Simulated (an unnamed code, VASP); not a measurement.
# Two plane-wave programs on Al3As2N

Contents of POSCAR:

```
Al3As2N
1.0
   -1.8471853251      5.6102975666      2.5738004094
    1.8471853251     -5.6102975666      2.5738004094
    1.8471853251      5.6102975666     -2.5738004094
N Al As
1 3 2
Direct
   -0.0012628320     -0.0012628320      0.0000000000
    0.1823625740      0.6823625740      0.5000000000
    0.6493797386      0.7890556895      0.8603240492
    0.9287316403      0.7890556895      0.1396759508
    0.3325233411     -0.0046055604      0.3371289015
    0.6582655381     -0.0046055604      0.6628710985
```

The input INCAR.step1:

```
SYSTEM = Al3As2N
PREC = Accurate
ENCUT = 520
EDIFF = 1E-5
ISMEAR = -1
SIGMA = 0.02
LREAL = .False.
LASPH = .True.
NELM = 100
ALGO = Normal
ISIF = 2
LWAVE = .True.
LCHARG = .False.
NBANDS = 21
GGA = PE
```

File INCAR.step2:

```
SYSTEM = Al3As2N
PREC = Accurate
ENCUT = 520
EDIFF = 1E-7
ISMEAR = -1
SIGMA = 0.02
LREAL = .False.
LASPH = .True.
NELM = 100
ALGO = Normal
ISIF = 2
LWAVE = .False.
LCHARG = .False.
GGA = PE
LHFCALC = .True.
HFSCREEN = 0.2079
PRECFOCK = Fast
NBANDS = 21
ISTART = 1
```

File KPOINTS:

```
Automatic mesh
0
Gamma
  4 4 4
  0 0 0
```

Input for the unnamed code:

```yaml
crystal:
  lattice:
    - [-1.8471853251, 5.6102975666, 2.5738004094]
    - [1.8471853251, -5.6102975666, 2.5738004094]
    - [1.8471853251, 5.6102975666, -2.5738004094]
  atoms:
    - { symbol: "N", position: [-0.001262832, -0.001262832, 0.0] }
    - { symbol: Al, position: [0.182362574, 0.682362574, 0.5] }
    - { symbol: As, position: [0.3325233411, -0.0046055604, 0.3371289015] }
    - { symbol: Al, position: [0.6493797386, 0.7890556895, 0.8603240492] }
    - { symbol: As, position: [0.6582655381, -0.0046055604, 0.6628710985] }
    - { symbol: Al, position: [0.9287316403, 0.7890556895, 0.1396759508] }
kpoints:
  mp_grid: { grid: [4, 4, 4] }
hamiltonian:
  xc: hse06
scf:
  occupations: { method: fermi_dirac, width: 0.02 }
  n_extra_bands: 5
output:
  forces: true
  stress: true
  eigenvalues: true
```

Alike in both runs: task single point; functional HSE06; k mesh 4 × 4 × 4; occupations fermi-dirac, width 0.02 eV; no spin polarisation.

|  | VASP | unnamed code |
| --- | --- | --- |
| version | VASP 6.6.1 | unnamed code |
| potentials or method | VASP PAW PBE potentials, release 64 (N, Al, As) | plane waves, PAW |
| plane-wave cutoff (eV) | 520 | 420 |
| valence electrons in the cell | 24 | 44 |

|  | VASP | unnamed code | unnamed code less VASP |
| --- | --- | --- | --- |
| pressure (GPa) | -0.2 | 0.0 | +0.21 |
| rms of the force components (eV/Å) | 0.021 | 0.032 | +0.0105 |

VASP's potentials hold 24 valence electrons a cell and the unnamed code's 44, so a difference there can come from the potentials and not from the codes. The unnamed code's warnings: stress exchange threshold loose, stress scf threshold loose.

The k mesh is coarse, so the values compare programs but aren't converged.

Time and hardware:

|  | unnamed code | VASP |
| --- | --- | --- |
| wall time | 70 s | not given |
| run on | 4 threads | 1 core |
| processor | Arm Neoverse N1 | Intel Xeon Platinum 8488C (Sapphire Rapids) |
| launch command | `dft run input.yaml --threads 4 --pin off --max-ram 4608MiB --backend cpu --events-out ev --progress --plain --runs-dir out` | `mpirun -np 1 vasp_std > vasp.out` |

Each run was timed once on a shared host, so it is rough. A run may also have computed things that aren't shown. The unnamed code was a development build. These times show the scale of the cost.
